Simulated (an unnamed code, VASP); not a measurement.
**Bi3Te2S: VASP beside the unnamed code**

```
CELL_PARAMETERS angstrom
5.26189 0.00000 0.00000
0.00000 5.26189 0.00000
0.00000 0.00000 6.63002
ATOMIC_POSITIONS crystal
Bi 0.50000 0.00000 0.47334
Bi 0.00000 0.50000 0.47334
Bi 0.50000 0.50000 0.82189
Te 0.00000 0.00000 0.15119
Te 0.00000 0.00000 0.79067
S 0.00000 0.00000 0.43945
```

Alike in both runs: task single point; functional PBE; k mesh 4 × 4 × 4; occupations gaussian, width 0.1 eV; no spin polarisation.

```csv
,VASP,unnamed code
version,VASP 6.6.1,unnamed code
potentials or method,"VASP PAW PBE potentials, release 64 (Bi_d, Te, S)","scalar-relativistic, plane waves, PAW"
plane-wave cutoff (eV),520,420
valence electrons in the cell,63,83
```

```csv
,VASP,unnamed code,unnamed code less VASP
gap on the k mesh at the Fermi level (eV),none,none,-
pressure (GPa),23.9,23.7,-0.18
"traceless stress, the component that is largest in VASP (GPa)",30.46,30.05,-0.407
rms of the force components (eV/Å),4.787,4.698,-0.0884
```

Atom by atom the forces differ by 0.091 eV/Å (rms over components). A gap of «none» marks a metal or a gap that the smearing closes. VASP's potentials hold 63 valence electrons a cell and the unnamed code's 83, so a difference there can come from the potentials and not from the codes.

Spin-orbit coupling is off throughout.

Time and hardware:

|  | VASP | unnamed code |
| --- | --- | --- |
| wall time | not given | 17 s |
| run on | 1 core | 1 thread |
| processor | Intel Xeon Platinum 8259CL (Skylake/Cascade Lake) | Arm Neoverse V1 |
| launch command | `mpirun -np 1 vasp_std > vasp.out` | `dft run input.yaml --threads 1 --pin off --max-ram 2560MiB --backend cpu --events-out ev --progress --plain --runs-dir out` |

Each run was timed once on a host shared with other jobs, which can slow it. A time includes anything else that the run computed. The unnamed code was a development build. These times show the scale of the cost.
